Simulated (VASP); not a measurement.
Wanted: the native input for a VASP 6.6.1 run.

| Quantity | Value |
| --- | --- |
| Task | single point |
| Functional | PBEsol |
| Potentials or basis | VASP PAW PBE potentials, release 64 (Si) |
| Cutoff | 520 eV |
| k mesh | 2 × 2 × 2 |
| Occupations | gaussian, width 0.02 eV |
| Spin | no spin polarisation |
| Dipole correction | no |
| Further INCAR settings | LREAL = Auto; ALGO = Normal; EDIFF = 1e-07; NBANDS = 48 |

The structure of Si (a cell with a defect) lies in POSCAR:

```
Si
1.0
    0.0000000000      5.4300000000      5.4300000000
    5.4300000000      0.0000000000      5.4300000000
    5.4300000000      5.4300000000      0.0000000000
Si
17
Direct
    0.0018802011      0.0018808658      0.0018936449
    0.1250356458      0.1256066149      0.1237313542
    0.0025482227      0.0025460454      0.4923596155
    0.1281031441      0.1280320899      0.6216393567
    0.0018875557      0.4943240223      0.0019006395
    0.1279652651      0.6219567246      0.1281144701
   -0.0012471629      0.5004261662      0.5003944492
    0.1281050190      0.6222214511      0.6216421333
    0.4937262310      0.0020861309      0.0021020505
    0.6218699619      0.1279271838      0.1281460397
    0.5004664660     -0.0013783050      0.5004341569
    0.6221107763      0.1280895538      0.6217127169
    0.5003159983      0.5003166933     -0.0009494276
    0.6218735012      0.6220536419      0.1281471587
    0.5004682337      0.5004791347      0.5004354809
    0.6249943095      0.6248888473      0.6252315281
    0.8750592316      0.8756267392      0.8736682326
```

These files were run (other wordings do the same):

INCAR

```
SYSTEM = Si
ALGO = Normal
EDIFF = 1E-7
ENCUT = 520
GGA = PS
ISIF = 2
ISMEAR = 0
LASPH = .True.
LCHARG = .False.
LREAL = Auto
LWAVE = .False.
NBANDS = 48
NELM = 100
PREC = Accurate
SIGMA = 0.02
```

KPOINTS

```
k-points
0
Gamma
  2 2 2
  0 0 0
```

Potentials or basis: VASP PAW PBE potentials, release 64 (Si).

Run with:

```sh
$ cat potpaw_PBE.64/Si/POTCAR > POTCAR
$ mpirun -np 1 vasp_std > vasp.out
```

It gave:

```yaml
Pressure: 3.5 GPa
Largest_force: 0.019 eV/Å
Band_gap_on_the_k_mesh: zero (bands 34 and 35 overlap by 0.25 eV)
```

Caveat: the k points lie up to 0.50 Å⁻¹ apart; the PAW data sets were made with another functional, which shifts forces and pressure a little.

Run time: 110 s on 1 thread of Intel(R) Xeon(R) 6975P-C (Granite Rapids) (shared host), peak memory 0.47 GiB.
